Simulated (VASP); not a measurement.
# TiCo3 (Pm-3m) in VASP: further runs

Runs on TiCo3. Level: LDA. Tasks: vibrations by perturbation theory, elastic constants.

All numbers are computed with VASP 6.6.1; they aren't measurements. Logs are shortened: lines on timing, memory, paths and dates and some standing lists are left out, and cuts for length are marked.

## Step 1: The cell of the first run

The structure is cubic, space group Pm-3m (No. 221). Conventional cell: a = 3.473 Å, b = 3.473 Å, c = 3.473 Å, α = 90.00°, β = 90.00°, γ = 90.00°. Ti (site symmetry m-3m) has 12 Co at 2.46 Å within 3.2 Å. Co (site symmetry 4/mmm) has 4 Ti at 2.46 Å and 8 Co at 2.46 Å within 3.2 Å.

## Step 2: Vibrations by perturbation theory, LDA

File INCAR:

```
PREC = Accurate
ENCUT = 520
EDIFF = 1E-8
ISMEAR = -1
SIGMA = 0.15
LREAL = False
LASPH = True
NELM = 100
ALGO = Normal
ISIF = 2
LWAVE = False
LCHARG = False
NBANDS = 28
IBRION = 8
NSW = 1
```

File KPOINTS:

```
Automatic mesh
0
Gamma
  12 12 12
```

File POSCAR:

```
TiCo3
1.0
    3.4725423509      0.0000000000      0.0000000000
    0.0000000000      3.4725423509      0.0000000000
    0.0000000000      0.0000000000      3.4725423509
Ti Co
1 3
Direct
    0.0000000000      0.0000000000      0.0000000000
    0.0000000000      0.5000000000      0.5000000000
    0.5000000000      0.0000000000      0.5000000000
    0.5000000000      0.5000000000      0.0000000000
```

Potentials or basis: VASP PAW LDA potentials, release 64 (Ti_sv, Co).

Command:

```bash
cat potpaw_LDA.64/Ti_sv/POTCAR potpaw_LDA.64/Co/POTCAR > POTCAR
mpirun -np 1 vasp_std > vasp.out
```

OUTCAR:

```text
PREC = Accurate
   ENCUT = 520
   EDIFF = 1E-8
   ISMEAR = -1
   LREAL = False
   LASPH = True
   NELM = 100
   ISIF = 2
   IBRION = 8
   NSW = 1

 ion  position               nearest neighbor table
   1  0.000  0.000  0.000-   2 2.46   3 2.46   4 2.46   2 2.46   3 2.46   2 2.46   4 2.46   2 2.46
                             3 2.46   4 2.46   3 2.46   4 2.46
   2  0.000  0.500  0.500-   1 2.46   3 2.46   4 2.46   1 2.46   4 2.46   1 2.46   3 2.46   1 2.46
                             3 2.46   4 2.46   4 2.46   3 2.46
   3  0.500  0.000  0.500-   1 2.46   2 2.46   4 2.46   1 2.46   4 2.46   2 2.46   4 2.46   4 2.46
                             1 2.46   2 2.46   1 2.46   2 2.46
   4  0.500  0.500  0.000-   1 2.46   2 2.46   3 2.46   2 2.46   3 2.46   1 2.46   3 2.46   3 2.46
                             1 2.46   2 2.46   2 2.46   1 2.46

  LATTYP: Found a simple cubic cell.
 ALAT       =     3.4725423509

  Lattice vectors:

 A1 = (   3.4725423509,   0.0000000000,   0.0000000000)
 A2 = (   0.0000000000,   3.4725423509,   0.0000000000)
 A3 = (   0.0000000000,   0.0000000000,   3.4725423509)

Analysis of symmetry for initial positions (statically):
=====================================================================
 Subroutine PRICEL returns:
 Original cell was already a primitive cell.

 Routine SETGRP: Setting up the symmetry group for a
 simple cubic supercell.

 Subroutine GETGRP returns: Found 48 space group operations
 (whereof 48 operations were pure point group operations)
 out of a pool of 48 trial point group operations.

The static configuration has the point symmetry O_h .

Analysis of symmetry for dynamics (positions and initial velocities):
=====================================================================
 Subroutine PRICEL returns:
 Original cell was already a primitive cell.

 Routine SETGRP: Setting up the symmetry group for a
 simple cubic supercell.

 Subroutine GETGRP returns: Found 48 space group operations
 (whereof 48 operations were pure point group operations)
 out of a pool of 48 trial point group operations.

The dynamic configuration has the point symmetry O_h .

 Subroutine INISYM returns: Found 48 space group operations
 (whereof 48 operations are pure point group operations),
 and found     1 'primitive' translations

----------------------------------------------------------------------------------------

                                     Primitive cell

  volume of cell :      41.8738

  direct lattice vectors                    reciprocal lattice vectors
     3.472542351  0.000000000  0.000000000     0.287973450  0.000000000  0.000000000
     0.000000000  3.472542351  0.000000000     0.000000000  0.287973450  0.000000000
     0.000000000  0.000000000  3.472542351     0.000000000  0.000000000  0.287973450

  length of vectors
     3.472542351  3.472542351  3.472542351     0.287973450  0.287973450  0.287973450

  position of ions in fractional coordinates (direct lattice)
     0.000000000  0.000000000  0.000000000
     0.000000000  0.500000000  0.500000000
     0.500000000  0.000000000  0.500000000
     0.500000000  0.500000000  0.000000000

  ion indices of the primitive-cell ions
   primitive index   ion index
                 1           1
                 2           2
[... 135 lines left out ...]
      3     -20.9364      2.00000
      4     -20.9364      2.00000
      5       2.9562      2.00000
      6       6.4901      2.00000
[... 733 lines left out ...]
     27      16.7652      0.00000
     28      18.0059      0.00000

 [... further k-points ...]

------------------------ aborting loop because EDIFF is reached ----------------------------------------

  FORCE on cell =-STRESS in cart. coord.  units (eV):
  Direction    XX          YY          ZZ          XY          YZ          ZX
  --------------------------------------------------------------------------------------
  -------------------------------------------------------------------------------------
  Total        1.1890390      1.1890390      1.1890390      0.0000000     -0.0000000     -0.0000000
  in kB       45.4950393     45.4950393     45.4950393      0.0000000     -0.0000000     -0.0000000
  external PRESSURE =      45.4950393 kB  Pullay stress =       0.0000000 kB

 VOLUME and BASIS-vectors are now :
 -----------------------------------------------------------------------------
  energy-cutoff  :      520.00
  volume of cell :       41.87
      direct lattice vectors                 reciprocal lattice vectors
     3.472542351  0.000000000  0.000000000     0.287973450  0.000000000  0.000000000
     0.000000000  3.472542351  0.000000000     0.000000000  0.287973450  0.000000000
     0.000000000  0.000000000  3.472542351     0.000000000  0.000000000  0.287973450

 POSITION                                       TOTAL-FORCE (eV/Angst)
 -----------------------------------------------------------------------------------
      0.00000      0.00000      0.00000         0.000000      0.000000      0.000000
      0.00000      1.73627      1.73627         0.000000      0.000000      0.000000
      1.73627      0.00000      1.73627         0.000000      0.000000      0.000000
      1.73627      1.73627      0.00000         0.000000      0.000000      0.000000
 -----------------------------------------------------------------------------------
    total drift:                                0.000000      0.000000      0.000000

  FREE ENERGIE OF THE ION-ELECTRON SYSTEM (eV)
  ---------------------------------------------------
  free  energy   TOTEN  =       -34.5794833669 eV

  energy  without entropy=      -34.2047996178  energy(sigma->0) =      -34.39214149

[... ionic steps 2 to 3 ...]

--------------------------------------- Ionic step        4  -------------------------------------------

------------------------ aborting loop because EDIFF is reached ----------------------------------------

[... ionic steps 5 to 6 ...]

--------------------------------------- Ionic step        7  -------------------------------------------

------------------------ aborting loop because EDIFF is reached ----------------------------------------

--------------------------------------- Ionic step        8  -------------------------------------------

 Free energy of the ion-electron system (eV)
  ---------------------------------------------------
  ---------------------------------------------------
  free energy    TOTEN  =        -0.17100883 eV

  energy without entropy =       -0.17100890

------------------------ aborting loop because EDIFF is reached ----------------------------------------

 INTERNAL STRAIN TENSOR  FOR ION    2  DIRECTION 2   (eV/Angst):
 -----------------------------------------------------------------------------
     0.00156  0.00000  0.00000
     0.00000 -0.01834  0.00000
     0.00000  0.00000  0.01178

 INTERNAL STRAIN TENSOR FOR ION    4 for displacements in x,y,z  (eV/Angst):
          X           Y           Z          XY          YZ          ZX
  --------------------------------------------------------------------------------
  x     0.00000     0.00000     0.00000     0.00000     0.00000     0.00000
  y     0.00000     0.00000     0.00000     0.00000     0.00000     0.00000
  z     0.00000     0.00000     0.00000     0.00000     0.00000     0.00000

 SECOND DERIVATIVES (NOT SYMMETRIZED)
 ------------------------------------
               1X          1Y          1Z          2X          2Y          2Z          3X          3Y          3Z          4X          4Y          4Z
  1X   -10.158508   -0.000000   -0.000000   -0.275916    0.000000    0.000000    5.217212    0.000000   -0.000000    5.217212   -0.000000   -0.000000
  1Y     0.000000  -10.158508    0.000000   -0.000000    5.217212   -0.000000    0.000000   -0.275916   -0.000000   -0.000000    5.217212   -0.000000
  1Z    -0.000000   -0.000000  -10.158508    0.000000   -0.000000    5.217212   -0.000000    0.000000    5.217212   -0.000000    0.000000   -0.275916
  2X    -0.270351   -0.000000   -0.000000   -8.461751    0.000000   -0.000000    4.366051   -0.000000   -0.000000    4.366051    0.000000    0.000000
  2Y     0.000000    5.207239    0.000000    0.000000  -10.838197    0.000000    0.000000    4.368060    0.000000    0.000000    1.262897    0.000000
  2Z     0.000000    0.000000    5.207239    0.000000    0.000000  -10.838197    0.000000    0.000000    1.262897    0.000000    0.000000    4.368060
  3X     5.207239    0.000000    0.000000    4.368060    0.000000    0.000000  -10.838197    0.000000    0.000000    1.262897    0.000000    0.000000
  3Y    -0.000000   -0.270351    0.000000   -0.000000    4.366051    0.000000    0.000000   -8.461751   -0.000000    0.000000    4.366051   -0.000000
  3Z     0.000000    0.000000    5.207239    0.000000    0.000000    1.262897    0.000000    0.000000  -10.838197    0.000000    0.000000    4.368060
  4X     5.207239    0.000000    0.000000    4.368060    0.000000    0.000000    1.262897    0.000000    0.000000  -10.838197    0.000000    0.000000
  4Y     0.000000    5.207239    0.000000    0.000000    1.262897    0.000000    0.000000    4.368060    0.000000    0.000000  -10.838197    0.000000
  4Z     0.000000    0.000000   -0.270351   -0.000000   -0.000000    4.366051   -0.000000   -0.000000    4.366051   -0.000000    0.000000   -8.461751

 Eigenvectors and eigenvalues of the dynamical matrix
 ----------------------------------------------------

   1 f  =    9.310869 THz    58.501913 2PiTHz  310.577147 cm-1    38.506641 meV
             X         Y         Z           dx          dy          dz
      0.000000  0.000000  0.000000    -0.222150    0.538516    0.311704
      0.000000  1.736271  1.736271    -0.116538   -0.383767   -0.222132
      1.736271  0.000000  1.736271     0.158313    0.282500   -0.222132
      1.736271  1.736271  0.000000     0.158313   -0.383767    0.163517
[... 71 lines left out ...]
  12 f/i=    0.002363 THz     0.014844 2PiTHz    0.078805 cm-1     0.009771 meV
             X         Y         Z           dx          dy          dz
      0.000000  0.000000  0.000000     0.179666   -0.010020   -0.424847
      0.000000  1.736271  1.736271     0.199455   -0.011124   -0.471673
      1.736271  0.000000  1.736271     0.199468   -0.011124   -0.471673
      1.736271  1.736271  0.000000     0.199468   -0.011124   -0.471641

--------------------------------------------------------------------------------------------------------

 ELASTIC MODULI CONTR FROM IONIC RELAXATION (kBar)
 Direction    XX          YY          ZZ          XY          YZ          ZX
 --------------------------------------------------------------------------------
 XX           0.0000      0.0000      0.0000      0.0000      0.0000      0.0000
 YY           0.0000      0.0000      0.0000      0.0000      0.0000      0.0000
 ZZ           0.0000      0.0000      0.0000      0.0000      0.0000      0.0000
 XY           0.0000      0.0000      0.0000      0.0000      0.0000      0.0000
 YZ           0.0000      0.0000      0.0000      0.0000      0.0000      0.0000
 ZX           0.0000      0.0000      0.0000      0.0000      0.0000      0.0000
 --------------------------------------------------------------------------------
```

Run time: 30 min. Hardware: 1 thread of Intel Xeon 8259CL, shared host; peak memory 0.83 GiB.

What came out:

| Property | Result |
| --- | --- |
| Highest phonon frequency at Γ | 311 cm⁻¹ |

Phonon frequencies in cm⁻¹ (negative: imaginary):
```tsv
q point	frequencies
(0.000, 0.000, 0.000)	0 0 0 211 211 211 236 236 236 311 311 311
```

Caveat: the cell stands under pressure or tension, which shifts response properties; the run has no spin polarisation.

## Step 3: Vibrations by perturbation theory, LDA

This run uses another cell than the first one, of 10.12 Å³/atom.

File INCAR:

```
SYSTEM = TiCo3
ALGO = Normal
EDIFF = 1E-8
ENCUT = 520
GGA = CA
IBRION = 8
ISIF = 2
ISMEAR = -1
LASPH = .TRUE.
LCHARG = .FALSE.
LREAL = .FALSE.
LWAVE = .FALSE.
NBANDS = 28
NELM = 80
NSW = 1
PREC = Accurate
SIGMA = 0.15
```

File KPOINTS:

```
k-points
0
G
  12 12 12
  0 0 0
```

File POSCAR:

```
TiCo3
1.0
    3.4341422227      0.0000000000      0.0000000000
    0.0000000000      3.4341422227      0.0000000000
    0.0000000000      0.0000000000      3.4341422227
Ti Co
1 3
Direct
    0.0000000000      0.0000000000      0.0000000000
    0.0000000000      0.5000000000      0.5000000000
    0.5000000000      0.0000000000      0.5000000000
    0.5000000000      0.5000000000      0.0000000000
```

Potentials or basis: VASP PAW LDA potentials, release 64 (Ti_sv, Co).

Command:

```bash
cat potpaw_LDA.64/Ti_sv/POTCAR potpaw_LDA.64/Co/POTCAR > POTCAR
mpirun -np 1 vasp_std > vasp.out
```

OUTCAR:

```text
SYSTEM = TiCo3
   EDIFF = 1E-8
   ENCUT = 520
   GGA = CA
   IBRION = 8
   ISIF = 2
   ISMEAR = -1
   LASPH = .TRUE.
   LREAL = .FALSE.
   NELM = 80
   NSW = 1
   PREC = Accurate

 ion  position               nearest neighbor table
   1  0.000  0.000  0.000-   2 2.43   3 2.43   4 2.43   2 2.43   3 2.43   2 2.43   4 2.43   2 2.43
                             3 2.43   4 2.43   3 2.43   4 2.43
   2  0.000  0.500  0.500-   1 2.43   3 2.43   4 2.43   1 2.43   4 2.43   1 2.43   3 2.43   1 2.43
                             3 2.43   4 2.43   4 2.43   3 2.43
   3  0.500  0.000  0.500-   1 2.43   2 2.43   4 2.43   1 2.43   4 2.43   2 2.43   4 2.43   4 2.43
                             1 2.43   2 2.43   1 2.43   2 2.43
[... 1031 lines left out ...]
 Eigenvectors and eigenvalues of the dynamical matrix
 ----------------------------------------------------

   1 f  =   10.008256 THz    62.883727 2PiTHz  333.839485 cm-1    41.390802 meV
             X         Y         Z           dx          dy          dz
      0.000000  0.000000  0.000000     0.611562    0.219204   -0.022323
      0.000000  1.717071  1.717071     0.339274   -0.159491    0.016242
      1.717071  0.000000  1.717071    -0.444968    0.121607    0.016242
      1.717071  1.717071  0.000000    -0.444968   -0.159491   -0.012384
[... 71 lines left out ...]
  12 f/i=    0.005739 THz     0.036061 2PiTHz    0.191441 cm-1     0.023736 meV
             X         Y         Z           dx          dy          dz
      0.000000  0.000000  0.000000     0.435600    0.149755    0.018631
      0.000000  1.717071  1.717071     0.484348    0.166392    0.020701
      1.717071  0.000000  1.717071     0.483994    0.166513    0.020701
      1.717071  1.717071  0.000000     0.483994    0.166392    0.020716

--------------------------------------------------------------------------------------------------------

 ELASTIC MODULI CONTR FROM IONIC RELAXATION (kBar)
 Direction    XX          YY          ZZ          XY          YZ          ZX
 --------------------------------------------------------------------------------
 XX           0.0000      0.0000      0.0000      0.0000      0.0000      0.0000
 YY           0.0000      0.0000      0.0000      0.0000      0.0000      0.0000
 ZZ           0.0000      0.0000      0.0000      0.0000      0.0000      0.0000
 XY           0.0000      0.0000      0.0000      0.0000      0.0000      0.0000
 YZ           0.0000      0.0000      0.0000      0.0000      0.0000      0.0000
 ZX           0.0000      0.0000      0.0000      0.0000      0.0000      0.0000
 --------------------------------------------------------------------------------
```

Wall time 56 min (1 thread of Intel Xeon 8259CL, shared host); peak memory 0.81 GiB.

What came out:

```yaml
Highest_phonon_frequency_at_Γ: 334 cm⁻¹
```

Phonon frequencies in cm⁻¹ (negative: imaginary):
```tsv
q point	frequencies
(0.000, 0.000, 0.000)	0 0 0 226 226 226 251 251 251 334 334 334
```

Caveat: the cell stands under pressure or tension, which shifts response properties; the run has no spin polarisation. Spin polarisation is off, so any magnetic state and its effect on volume and gap are missing.

## Step 4: Elastic constants, LDA

This run uses another cell than the first one, of 10.67 Å³/atom.

File INCAR:

```
  PREC = Accurate
  ENCUT = 600
  EDIFF = 1E-8
  ISMEAR = -1
  SIGMA = 0.15
  LREAL = False
  LASPH = True
  NELM = 60
  ALGO = Normal
  ISIF = 3
  LWAVE = False
  LCHARG = False
  NBANDS = 28
  IBRION = 6
  NFREE = 2
  POTIM = 0.015
  NSW = 1
  KPAR = 4
```

File KPOINTS:

```
Automatic mesh
0
Gamma
  12 12 12
```

File POSCAR:

```
TiCo3
1.0
    3.4942213289      0.0000000000      0.0000000000
    0.0000000000      3.4942213289      0.0000000000
    0.0000000000      0.0000000000      3.4942213289
Ti Co
1 3
Direct
    0.0000000000      0.0000000000      0.0000000000
    0.0000000000      0.5000000000      0.5000000000
    0.5000000000      0.0000000000      0.5000000000
    0.5000000000      0.5000000000      0.0000000000
```

Command:

```bash
cat potpaw_LDA.64/Ti_sv/POTCAR potpaw_LDA.64/Co/POTCAR > POTCAR
mpirun -np 4 vasp_std > vasp.out
```

It took 55 min on 4 MPI ranks of Oxide Virtual Turin-like, shared host; peak memory 1.1 GiB.

The run converged. Its results:

```
Elastic constants C11, C12, C44 : 351, 205, 166 GPa
Voigt bulk modulus              : 254 GPa
Highest phonon frequency at Γ   : 298 cm⁻¹
```

Phonon frequencies in cm⁻¹ (negative: imaginary):
| q point | frequencies |
| --- | --- |
| (0.000, 0.000, 0.000) | 0 0 0 202 202 202 228 228 228 298 298 298 |

Elastic tensor in Voigt notation (GPa, in the Cartesian axes of the cell as first typed):
```
351 205 205   0   0   0
205 351 205   0   0   0
205 205 351   0   0   0
  0   0   0 166   0   0
  0   0   0   0 166   0
  0   0   0   0   0 166
```

Clamped-ion elastic tensor (GPa):
```
351 205 205   0   0   0
205 351 205   0   0   0
205 205 351   0   0   0
  0   0   0 166   0   0
  0   0   0   0 166   0
  0   0   0   0   0 166
```

Caveat: the run has no spin polarisation.
